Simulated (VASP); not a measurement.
A run of VASP 6.6.1 is set up as follows.

File INCAR:

```
SYSTEM = CdSe
PREC = Accurate ; ENCUT = 500
EDIFF = 1E-7 ; ISMEAR = 0
SIGMA = 0.02 ; LREAL = .False.
LASPH = .True. ; NELM = 120
ALGO = Normal ; ISIF = 3
LWAVE = .False. ; LCHARG = .False.
GGA = PE ; IVDW = 12
IBRION = 2 ; NSW = 100
EDIFFG = -0.002 ; GGA_COMPAT = .False.
NELMIN = 4
```

KPOINTS

```
regular mesh
0
Gamma
  10 10 10
  0 0 0
```

File POSCAR:

```
CdSe
1.0
    0.0000000000      3.0702711986      3.0702711986
    3.0702711986      0.0000000000      3.0702711986
    3.0702711986      3.0702711986      0.0000000000
Cd Se
1 1
Direct
    0.0000000000      0.0000000000      0.0000000000
    0.7500000000      0.7500000000      0.7500000000
```

Potentials or basis: VASP PAW PBE potentials, release 64 (Cd, Se).

The run is started by

```sh
$ cat potpaw_PBE.64/Cd/POTCAR potpaw_PBE.64/Se/POTCAR > POTCAR
$ mpirun -np 1 vasp_std > vasp.out
```

Question: Estimate the relaxed cell.

Answer: a = 4.330 Å, b = 4.330 Å, c = 4.330 Å, α = 60.00°, β = 60.00°, γ = 60.00°.

Question: Predict the space group after relaxing (to 0.1 Å).

Answer: F-43m (No. 216).

Question: What does it give for the dispersion energy per atom?

Answer: -0.311 eV.

Question: Estimate the relaxed volume.

Answer: 28.70 Å³/atom.

Final structure:
```
CELL_PARAMETERS angstrom
0.00000 3.06175 3.06175
3.06175 0.00000 3.06175
3.06175 3.06175 0.00000
ATOMIC_POSITIONS crystal
Cd 0.00000 0.00000 0.00000
Se 0.75000 0.75000 0.75000
```

Timing: the PBE+D3(BJ) cell relaxation behind this (2 atoms in its input) took 58 s of wall time on one MPI rank of Intel Xeon 8481C. The host was shared with other jobs.
